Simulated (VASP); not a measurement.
Set up this calculation in VASP 6.6.1, as the native input.

* Task: single point
* Functional: PBEsol
* Potentials or basis: VASP PAW PBE potentials, release 64 (Al)
* Cutoff: 500 eV
* k mesh: 34 × 34 × 34
* Occupations: methfessel-paxton, width 0.1 eV
* Spin: no spin polarisation
* Dipole correction: no
* Further INCAR settings: ALGO = Normal; EDIFF = 1e-06; NBANDS = 8

The structure of Al lies in POSCAR:

```
Al
1.0
    0.0000000000      2.0074744330      2.0074744330
    2.0074744330      0.0000000000      2.0074744330
    2.0074744330      2.0074744330      0.0000000000
Al
1
Direct
    0.0000000000      0.0000000000      0.0000000000
```

One way to write it, as run:

INCAR

```
  ALGO = Normal
  EDIFF = 1E-6
  ENCUT = 500
  GGA = PS
  GGA_COMPAT = False
  ISIF = 2
  ISMEAR = 1
  LASPH = True
  LCHARG = False
  LREAL = False
  LWAVE = False
  NBANDS = 8
  NELM = 120
  PREC = Accurate
  SIGMA = 0.1
```

KPOINTS

```
k-points
0
Gamma
  34 34 34
```

Potentials or basis: VASP PAW PBE potentials, release 64 (Al).

Run with:

```bash
$ cat potpaw_PBE.64/Al/POTCAR > POTCAR
$ mpirun -np 1 vasp_std > vasp.out
```

It gave:

```
Pressure               : 0.0 GPa
Band gap on the k mesh : zero (an odd number of electrons rules out a gap without spin polarisation)
```

Caveat: the PAW data sets were made with another functional, which shifts forces and pressure a little.

It took 52 s on 1 thread of Intel(R) Xeon(R) Processor (Emerald Rapids), on a shared host, peak memory 0.22 GiB.
